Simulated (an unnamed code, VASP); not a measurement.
CaSe: VASP beside the unnamed code

```
Ca Se
1.0
     4.98057    0.00000    0.00000
    -2.49028    4.31330    0.00000
     0.00000    0.00000    5.84635
Ca Se
2 2
Direct
  0.33333 0.66667 0.93750
  0.66667 0.33333 0.43750
  0.33333 0.66667 0.43750
  0.66667 0.33333 0.93750
```

Change from the starting cell: hydrostatic strain -0.5%.

Alike in both runs: task single point; functional r2SCAN; k mesh 6 × 6 × 4; no spin polarisation.

|  | VASP | unnamed code |
| --- | --- | --- |
| version | VASP 6.6.1 | unnamed code |
| potentials or method | VASP PAW PBE potentials, release 64 (Ca_sv, Se) | plane waves, PAW |
| plane-wave cutoff (eV) | 520 | 500 |
| occupations | gaussian, width 0.01 eV | fixed |
| valence electrons in the cell | 32 | 52 |

|  | VASP | unnamed code | unnamed code less VASP |
| --- | --- | --- | --- |
| gap on the k mesh at the Fermi level (eV) | 2.86 | 2.86 | +0.002 |
| pressure (GPa) | 0.8 | 0.6 | -0.22 |
| traceless stress, the component that is largest in VASP (GPa) | 0.10 | 0.09 | -0.009 |

VASP's potentials were made for PBE, not for r2SCAN. VASP's potentials hold 32 valence electrons a cell and the unnamed code's 52, so a difference there can come from the potentials and not from the codes.

How long it took:

|  | VASP | unnamed code |
| --- | --- | --- |
| wall time | not given | 17 s |
| run on | 1 core | 2 threads |
| processor | AMD EPYC 9R45 (Zen 5) | not recorded |
| launch command | `mpirun -np 1 vasp_std > vasp.out` | `dft run input.yaml --threads 2 --pin off --max-ram 2211MiB --backend cpu --events-out ev --progress --plain --runs-dir out` |

Each run was timed once on a shared host, so it is rough. A time includes anything else that the run computed. The unnamed code was a development build. These times show the scale of the cost.
